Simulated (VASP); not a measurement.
# HgTe in VASP: notebook

Runs on HgTe. Level: PBE. Tasks: single point.

Program: VASP 6.6.1. These are calculated values, not measurements. Logs are shortened: lines on timing, memory, paths and dates and some standing lists are left out, and cuts for length are marked.

## Step 1: The cell of the first run

The cell holds a wire or tube with vacuum around it, 2 atoms: a = 11.300 Å, b = 9.300 Å, c = 2.833 Å, α = 90.00°, β = 90.00°, γ = 90.00°.

## Step 2: Single point, PBE, collinear spin

File INCAR:

```
SYSTEM = HgTe
  PREC = Accurate
  ENCUT = 520
  EDIFF = 1E-7
  ISMEAR = 0
  SIGMA = 0.05
  LREAL = .FALSE.
  LASPH = .TRUE.
  NELM = 150
  ALGO = Normal
  ISIF = 2
  LWAVE = .FALSE.
  LCHARG = .FALSE.
  ISPIN = 2
  MAGMOM = 0.5 0.5
  LORBIT = 11
  GGA = PE
  NBANDS = 20
```

File KPOINTS:

```
Automatic mesh
0
G
  1 1 23
  0 0 0
```

File POSCAR:

```
HgTe
1.0
   11.3000000000      0.0000000000      0.0000000000
    0.0000000000      9.3000000000      0.0000000000
    0.0000000000      0.0000000000      2.8330945577
Hg Te
1 1
Direct
    0.3618581716      0.5000000000      0.0000000000
    0.6381418284      0.5000000000      0.5000000000
```

Potentials or basis: VASP PAW PBE potentials, release 64 (Hg, Te).

On the command line:

```bash
$ cat potpaw_PBE.64/Hg/POTCAR potpaw_PBE.64/Te/POTCAR > POTCAR
$ mpirun -np 1 vasp_std > vasp.out
```

OUTCAR:

```text
SYSTEM = HgTe
   PREC = Accurate
   ENCUT = 520
   EDIFF = 1E-7
   ISMEAR = 0
   LREAL = .FALSE.
   LASPH = .TRUE.
   NELM = 150
   ISIF = 2
   ISPIN = 2
   LORBIT = 11
   GGA = PE

 ion  position               nearest neighbor table
   1  0.362  0.500  0.000-   2 3.43   2 3.43
   2  0.638  0.500  0.500-   1 3.43   1 3.43

  LATTYP: Found a simple orthorhombic cell.
 ALAT       =     2.8330945577
 B/A-ratio  =     3.2826295807
 C/A-ratio  =     3.9885714260

  Lattice vectors:

 A1 = (   0.0000000000,   0.0000000000,  -2.8330945577)
 A2 = (   0.0000000000,   9.3000000000,   0.0000000000)
 A3 = (  11.3000000000,   0.0000000000,   0.0000000000)

Analysis of symmetry for initial positions (statically):
=====================================================================
 Subroutine PRICEL returns:
 Original cell was already a primitive cell.

 Routine SETGRP: Setting up the symmetry group for a
 simple orthorhombic supercell.

 Subroutine GETGRP returns: Found  4 space group operations
 (whereof  4 operations were pure point group operations)
 out of a pool of  8 trial point group operations.

The static configuration has the point symmetry C_2v.

Analysis of symmetry for dynamics (positions and initial velocities):
=====================================================================
 Subroutine PRICEL returns:
 Original cell was already a primitive cell.

 Routine SETGRP: Setting up the symmetry group for a
 simple orthorhombic supercell.

 Subroutine GETGRP returns: Found  4 space group operations
 (whereof  4 operations were pure point group operations)
 out of a pool of  8 trial point group operations.

The dynamic configuration has the point symmetry C_2v.

Analysis of structural, dynamic, and magnetic symmetry:
=====================================================================
 Subroutine PRICEL returns:
 Original cell was already a primitive cell.

 Routine SETGRP: Setting up the symmetry group for a
 simple orthorhombic supercell.

 Subroutine GETGRP returns: Found  4 space group operations
 (whereof  4 operations were pure point group operations)
 out of a pool of  8 trial point group operations.

The overall configuration has the point symmetry C_2v.

 Subroutine INISYM returns: Found  4 space group operations
 (whereof  4 operations are pure point group operations),
 and found     1 'primitive' translations

[... 99 lines left out ...]
   IMIX   =      4    mixing-type and parameters
     AMIX     =   0.40;   BMIX     =  1.00
     AMIX_MAG =   1.60;   BMIX_MAG =  1.00
  volume/ion in A,a.u.               =     148.86      1004.59
  Fermi-wavevector in a.u.,A,eV,Ry     =   0.642527  1.214200  5.617045  0.412841
  Thomas-Fermi vector in A             =   1.709227
   LORBIT       =     11    0 simple, 1 ext, 2 COOP (PROOUT), +10 PAW based schemes
   GGA     = PE    functional components
   LHFCALC =     F    Hartree Fock is set to
   AEXX    =    0.0000 exact exchange contribution
   IVDW    =     0    specifies the selected vdW correction
   LEPSILON=     F    determine dielectric tensor
   LRPA    =     F    only Hartree local field effects (RPA)
 spin polarized calculation
 Gauss-broadening in eV      SIGMA  =   0.05
  energy-cutoff  :      520.00
  volume of cell :      297.73
 maximum number of plane-waves:      8031
   NGX = 43   NGY = 35   NGZ = 11

 number of electron      18.0000001 magnetization       0.1403824

 Free energy of the ion-electron system (eV)
  ---------------------------------------------------
  ext. energy  EPLUGINS =         0.00000000
  ---------------------------------------------------
  free energy    TOTEN  =        -2.67997201 eV

  energy without entropy =       -2.67805567  energy(sigma->0) =       -2.67901384

 E-fermi :  -2.9611     XC(G=0):  -3.0974

 val. band max:       -2.9926780917   @ k =   0.0000   0.0000   0.3478
 cond. band min:      -2.9206565285   @ k =   0.0000   0.0000   0.3913
 fundamental gap:      0.0720215632
 Fermi energy:        -2.9610878305

 spin component 1

 k-point     1 :       0.0000    0.0000    0.0000
  band No.  band energies     occupation
      1     -15.0136      1.00000
      2     -10.8979      1.00000
      3      -9.2797      1.00000
      4      -9.2539      1.00000
      5      -8.6176      1.00000
      6      -8.5796      1.00000
[... 252 lines left out ...]
      6      -8.5208      1.00000
[... 12 lines left out ...]
     19       5.9113      0.00000
     20       6.2559      0.00000
 Fermi energy:        -2.9610878305

 spin component 2

 k-point     1 :       0.0000    0.0000    0.0000
  band No.  band energies     occupation
      1     -14.9420      1.00000
      2     -10.8958      1.00000
      3      -9.2753      1.00000
      4      -9.2509      1.00000
      5      -8.6159      1.00000
      6      -8.5762      1.00000
[... 265 lines left out ...]
     19       5.9290      0.00000
     20       6.2745      0.00000

------------------------ aborting loop because EDIFF is reached ----------------------------------------

  FORCE on cell =-STRESS in cart. coord.  units (eV):
  Direction    XX          YY          ZZ          XY          YZ          ZX
  --------------------------------------------------------------------------------------
  -------------------------------------------------------------------------------------
  Total       -0.0289239      0.0042841      0.0567097      0.0000000      0.0000000      0.0000000
  in kB       -0.1556485      0.0230543      0.3051724      0.0000000      0.0000000      0.0000000
  external PRESSURE =       0.0575260 kB  Pullay stress =       0.0000000 kB

 VOLUME and BASIS-vectors are now :
 -----------------------------------------------------------------------------
  energy-cutoff  :      520.00
  volume of cell :      297.73
      direct lattice vectors                 reciprocal lattice vectors
    11.300000000  0.000000000  0.000000000     0.088495575  0.000000000  0.000000000
     0.000000000  9.300000000  0.000000000     0.000000000  0.107526882  0.000000000
     0.000000000  0.000000000  2.833094558     0.000000000  0.000000000  0.352970923

 POSITION                                       TOTAL-FORCE (eV/Angst)
 -----------------------------------------------------------------------------------
      4.08900      4.65000      0.00000        -0.018389      0.000000      0.000000
      7.21100      4.65000      1.41655         0.018389      0.000000      0.000000
 -----------------------------------------------------------------------------------
    total drift:                               -0.000281     -0.000000     -0.000000

  FREE ENERGIE OF THE ION-ELECTRON SYSTEM (eV)
  ---------------------------------------------------
  free  energy   TOTEN  =        -2.6799720124 eV

  energy  without entropy=       -2.6780556706  energy(sigma->0) =       -2.67901384

 total charge

# of ion       s       p       d       tot
------------------------------------------
    1        0.908   0.171   9.347  10.426
    2        1.417   1.849   0.035   3.301
--------------------------------------------------
tot          2.325   2.020   9.381  13.727

 magnetization (x)

# of ion       s       p       d       tot
------------------------------------------
    1        0.004  -0.000   0.001   0.005
    2        0.001   0.068   0.001   0.070
--------------------------------------------------
tot          0.005   0.068   0.002   0.075
```

OSZICAR:

```text
N       E                     dE             d eps       ncg     rms          rms(c)
DAV:   1     0.114276534215E+03    0.11428E+03   -0.51667E+03   960   0.602E+02
DAV:   2     0.562223916398E+01   -0.10865E+03   -0.99613E+02  1160   0.140E+02
[... 17 lines left out ...]
DAV:  20    -0.267996766952E+01   -0.29604E-05   -0.20366E-07   928   0.110E-03    0.294E-04
DAV:  21    -0.267997012725E+01   -0.24577E-05   -0.24658E-07   904   0.996E-04    0.173E-04
DAV:  22    -0.267997110029E+01   -0.97304E-06   -0.80982E-08   784   0.582E-04    0.990E-05
DAV:  23    -0.267997175477E+01   -0.65448E-06   -0.42021E-08   796   0.413E-04    0.941E-05
DAV:  24    -0.267997197721E+01   -0.22244E-06   -0.21303E-08   820   0.392E-04    0.601E-05
DAV:  25    -0.267997201237E+01   -0.35165E-07   -0.53097E-09   876   0.250E-04
   1 F= -.26799720E+01 E0= -.26790138E+01  d E =-.191634E-02  mag=     0.1404
```

stdout:

```text
POSCAR found type information on POSCAR HgTe
 POSCAR found :  2 types and       2 ions
 scaLAPACK will be used
 LDA part: xc-table for (Slater+PW92), standard interpolation
 POSCAR, INCAR and KPOINTS ok, starting setup
 FFT: planning ... GRIDC
 FFT: planning ... GRID_SOFT
 FFT: planning ... GRID
 WAVECAR not read
 entering main loop
```

It took 2.7 min on 1 thread of Intel Xeon Platinum 8488C (Sapphire Rapids), shared host; peak memory 0.52 GiB.

What came out:

```
Free energy                                           : -2.6800 eV
Largest force                                         : 0.018 eV/Å
Net moment                                            : 0.14 μB per cell
Site moments                                          : Hg +0.01; Te +0.07 μB
Valence electrons inside the program's atomic spheres : Hg 10.43; Te 3.30
```

Forces in eV/Å, atoms in the order of the input:
```
Hg  -0.018  0.000  0.000
Te   0.018  0.000  0.000
```

Caveat: a moment this small can come from the mesh or the smearing; spin-orbit coupling is left out, which moves the levels of the heavy elements.

## Step 3: Single point, PBE, collinear spin

This run uses another cell than the first one.

File INCAR:

```
PREC = Accurate
ENCUT = 520
EDIFF = 1E-6
ISMEAR = 0
SIGMA = 0.05
LREAL = F
LASPH = T
NELM = 150
ALGO = Normal
ISIF = 2
LWAVE = F
LCHARG = F
ISPIN = 2
MAGMOM = 0.5 0.5
LORBIT = 11
GGA = PE
NBANDS = 20
```

File KPOINTS:

```
regular mesh
0
Gamma
  1 1 14
```

File POSCAR:

```
HgTe
1.0
   10.2000000000      0.0000000000      0.0000000000
    0.0000000000      9.3000000000      0.0000000000
    0.0000000000      0.0000000000      4.9189760945
Hg Te
1 1
Direct
    0.4489067834      0.5000000000      0.0000000000
    0.5510932166      0.5000000000      0.5000000000
```

Potentials or basis: VASP PAW PBE potentials, release 64 (Hg, Te).

On the command line:

```bash
$ cat potpaw_PBE.64/Hg/POTCAR potpaw_PBE.64/Te/POTCAR > POTCAR
$ mpirun -np 1 vasp_std > vasp.out
```

Run time: 2.9 min. Hardware: 1 thread of Intel Xeon Platinum 8488C (Sapphire Rapids), shared host; peak memory 0.7 GiB.

It converged, with:

- Free energy: -2.7390 eV
- Largest force: 0.041 eV/Å
- Band gap on the k mesh: 0.94 eV (least direct gap 1.59 eV)
- Net moment: 0.00 μB per cell
- Valence electrons inside the program's atomic spheres: Hg 10.46; Te 3.35

Forces on the atoms (eV/Å):
```
Hg  -0.041  0.000  0.000
Te   0.041  0.000  0.000
```

Levels at points of the mesh, in eV from the valence-band top:
Spin up:
```
           k point  band 6  band 7  band 8  band 9  band 10  band 11  band 12  band 13
(0.00, 0.00, 0.00)   -6.13   -2.43   -1.14   -0.69     0.94     3.60     4.61     4.71
(0.00, 0.00, 0.50)   -6.25   -4.45   -0.90    0.00     1.59     3.45     5.39     5.87
```
Spin down:
```tsv
k point	band 7	band 8	band 9	band 10	band 11	band 12
(0.00, 0.00, 0.00)	-2.43	-1.14	-0.69	0.94	3.60	4.61
(0.00, 0.00, 0.50)	-4.45	-0.90	0.00	1.59	3.45	5.39
```

Caveat: spin-orbit coupling is left out, which moves the levels of the heavy elements.

The gap in the log of VASP goes by the Fermi energy; the results here count the filled bands.